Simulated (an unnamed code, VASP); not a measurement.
## Two plane-wave programs on Ti3Al

The input INCAR:

```
SYSTEM = Ti3Al
PREC = Accurate
ENCUT = 520
EDIFF = 1E-6
ISMEAR = 0
SIGMA = 0.1
LREAL = .False.
LASPH = .True.
NELM = 80
ALGO = Fast
ISIF = 2
LWAVE = .False.
LCHARG = .False.
GGA = PS
NBANDS = 49
```

Contents of KPOINTS:

```
regular mesh
0
Gamma
  6 6 4
  0 0 0
```

Contents of POSCAR:

```
Ti3Al
1.0
    5.7680300000      0.0000000000      0.0000000000
   -2.8840150000      4.9952605100      0.0000000000
    0.0000000000      0.0000000000      4.6424100000
Ti Al
6 2
Direct
    0.8330000000      0.6660000000      0.2500000000
    0.1670000000      0.8330000000      0.7500000000
    0.3340000000      0.1670000000      0.2500000000
    0.1670000000      0.3340000000      0.7500000000
    0.8330000000      0.1670000000      0.2500000000
    0.6660000000      0.8330000000      0.7500000000
    0.3333333300      0.6666666700      0.2500000000
    0.6666666700      0.3333333300      0.7500000000
```

Input for the unnamed code:

```yaml
crystal:
  lattice:
    - [5.76803, 0.0, 0.0]
    - [-2.884015, 4.99526051, 0.0]
    - [0.0, 0.0, 4.64241]
  atoms:
    - { symbol: Ti, position: [0.833, 0.666, 0.25] }
    - { symbol: Ti, position: [0.167, 0.833, 0.75] }
    - { symbol: Ti, position: [0.334, 0.167, 0.25] }
    - { symbol: Ti, position: [0.167, 0.334, 0.75] }
    - { symbol: Ti, position: [0.833, 0.167, 0.25] }
    - { symbol: Ti, position: [0.666, 0.833, 0.75] }
    - { symbol: Al, position: [0.33333333, 0.66666667, 0.25] }
    - { symbol: Al, position: [0.66666667, 0.33333333, 0.75] }
basis:
  ecutwfc: 420
kpoints:
  mp_grid: { grid: [6, 6, 4] }
hamiltonian:
  xc: pbesol
  pseudopotentials: { kind: paw, paw: { folder: soft_1 } }
scf:
  occupations: { method: gaussian, width: 0.1 }
output:
  forces: true
  stress: true
  eigenvalues: true
```

Alike in both runs: task single point; functional PBEsol; k mesh 6 × 6 × 4; occupations gaussian, width 0.1 eV; no spin polarisation.

|  | VASP | unnamed code |
| --- | --- | --- |
| version | VASP 6.6.1 | unnamed code |
| potentials or method | VASP PAW PBE potentials, release 64 (Ti_sv, Al) | scalar-relativistic, plane waves, PAW |
| plane-wave cutoff (eV) | 520 | 420 |
| valence electrons in the cell | 78 | 78 |

The unnamed code gave:

| Property | Result |
| --- | --- |
| gap on the k mesh at the Fermi level (eV) | none |
| pressure (GPa) | -3.9 |
| traceless stress, the component that is largest in VASP (GPa) | 0.30 |
| rms of the force components (eV/Å) | 0.130 |

Question: What did VASP give for the same quantities?

Answer: gap on the k mesh at the Fermi level (eV): none; pressure (GPa): -3.9; traceless stress, the component that is largest in VASP (GPa): 0.32; rms of the force components (eV/Å): 0.126.

VASP's potentials were made for PBE, not for PBEsol, and the unnamed code warns of the same on its side. Atom by atom the forces differ by 0.004 eV/Å (rms over components). A gap of «none» marks a metal or a gap that the smearing closes.

How long it took:

- unnamed code: 6.7 s of wall time on 4 threads of an Intel Xeon Platinum 8259CL (Skylake/Cascade Lake), started by `dft run input.yaml --threads 4 --pin off --max-ram 10240MiB --backend cpu --events-out ev --progress --plain --runs-dir out`.

Each run was timed once on a host shared with other jobs, which can slow it. A run may also have computed things that aren't shown. The unnamed code was a development build.
